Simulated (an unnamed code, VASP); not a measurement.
**SnO2: VASP beside the unnamed code**

```
Sn O
1.0
     4.85394    0.00000    0.00000
     0.00000    4.85395    0.00000
     0.00000    0.00000    3.20311
Sn O
2 4
Direct
  0.50000 0.50000 0.50000
  0.00000 0.00000 0.00000
  0.29193 0.29198 0.00000
  0.79193 0.20802 0.50000
  0.20807 0.79198 0.50000
  0.70807 0.70802 0.00000
```

Alike in both runs: task single point; functional PBE; k mesh 6 × 6 × 8; occupations gaussian, width 0.05 eV; no spin polarisation.

|  | VASP | unnamed code |
| --- | --- | --- |
| version | VASP 6.6.1 | unnamed code |
| potentials or method | VASP PAW PBE potentials, release 64 (Sn_d, O) | scalar-relativistic, plane waves, PAW |
| plane-wave cutoff (eV) | 520 | 520 |
| valence electrons in the cell | 52 | 52 |

|  | VASP | unnamed code | unnamed code less VASP |
| --- | --- | --- | --- |
| gap on the k mesh at the Fermi level (eV) | 0.32 | 0.34 | +0.016 |
| least direct gap on the mesh (eV) | 0.32 | 0.34 | +0.016 |
| pressure (GPa) | 0.1 | -0.4 | -0.52 |
| traceless stress, the component that is largest in VASP (GPa) | 0.57 | 0.59 | +0.019 |
| rms of the force components (eV/Å) | 0.862 | 0.857 | -0.0053 |

Atom by atom the forces differ by 0.005 eV/Å (rms over components). The functional is the same, so the differences come from potentials, cutoffs and numerics.

Cost of the runs:

- unnamed code: 3.2 s of wall time on 2 threads of an AMD EPYC 9R45 (Zen 5), started by `dft run input.yaml --threads 2 --pin off --max-ram 4096MiB --backend cpu --events-out ev --progress --plain --runs-dir out`.

Each time is that of a single run on a host shared with other jobs, which can slow it. A run may also have computed things that aren't shown. The unnamed code was a development build. These times show the scale of the cost.
